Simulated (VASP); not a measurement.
Wanted: the native input for a VASP 6.6.1 run.

* Task: single point
* Functional: HSE06
* Potentials or basis: VASP PAW PBE potentials, release 64 (Pb_d, S)
* Cutoff: 520 eV
* k mesh: 4 × 4 × 4
* Occupations: methfessel-paxton, width 0.05 eV
* Spin: no spin polarisation
* Dipole correction: no
* Grid for exact exchange (PRECFOCK): Normal
* Further INCAR settings: ALGO = Normal; EDIFF = 1e-07; NBANDS = 17
* Share of exact exchange: 0.25
* Screening parameter: 0.2079 1/Å

The system is PbS.

```
Pb S
1.0
     0.00000    2.98723    2.98723
     2.98723    0.00000    2.98723
     2.98723    2.98723    0.00000
Pb S
1 1
Direct
  0.00000 0.00000 0.00000
  0.50000 0.50000 0.50000
```

One way to write it, as run:

POSCAR

```
PbS
1.0
    0.0000000000      2.9872327164      2.9872327164
    2.9872327164      0.0000000000      2.9872327164
    2.9872327164      2.9872327164      0.0000000000
Pb S
1 1
Direct
    0.0000000000      0.0000000000      0.0000000000
    0.5000000000      0.5000000000      0.5000000000
```

INCAR.step1

```
SYSTEM = PbS
PREC = Accurate
ENCUT = 520
EDIFF = 1E-5
ISMEAR = 1
SIGMA = 0.05
LREAL = .FALSE.
LASPH = .TRUE.
NELM = 60
ALGO = Normal
ISIF = 2
LWAVE = .TRUE.
LCHARG = .FALSE.
GGA = PE
NBANDS = 17
```

INCAR.step2

```
SYSTEM = PbS
PREC = Accurate
ENCUT = 520
EDIFF = 1E-7
ISMEAR = 1
SIGMA = 0.05
LREAL = .FALSE.
LASPH = .TRUE.
NELM = 60
ALGO = Normal
ISIF = 2
LWAVE = .FALSE.
LCHARG = .FALSE.
GGA = PE
LHFCALC = .TRUE.
HFSCREEN = 0.2079
PRECFOCK = Normal
ISTART = 1
NBANDS = 17
```

KPOINTS

```
regular mesh
0
G
  4 4 4
  0 0 0
```

Potentials or basis: VASP PAW PBE potentials, release 64 (Pb_d, S).

Run with:

```bash
$ cat potpaw_PBE.64/Pb_d/POTCAR potpaw_PBE.64/S/POTCAR > POTCAR
$ cp INCAR.step1 INCAR
$ mpirun -np 1 vasp_std > vasp.out
$ cp INCAR.step2 INCAR
$ mpirun -np 1 vasp_std > vasp.out
```

Results of the run:

```json
{
  "Pressure": "-0.2 GPa",
  "Band gap on the k mesh": "0.89 eV"
}
```

Caveat: the k points lie up to 0.46 Å⁻¹ apart; the PAW data sets were made with another functional, which shifts forces and pressure a little; spin-orbit coupling is left out, which moves the levels of the heavy elements.

Run time: 3.9 min on 1 thread of Intel(R) Xeon(R) 6975P-C (Granite Rapids), on a shared host, peak memory 0.28 GiB.
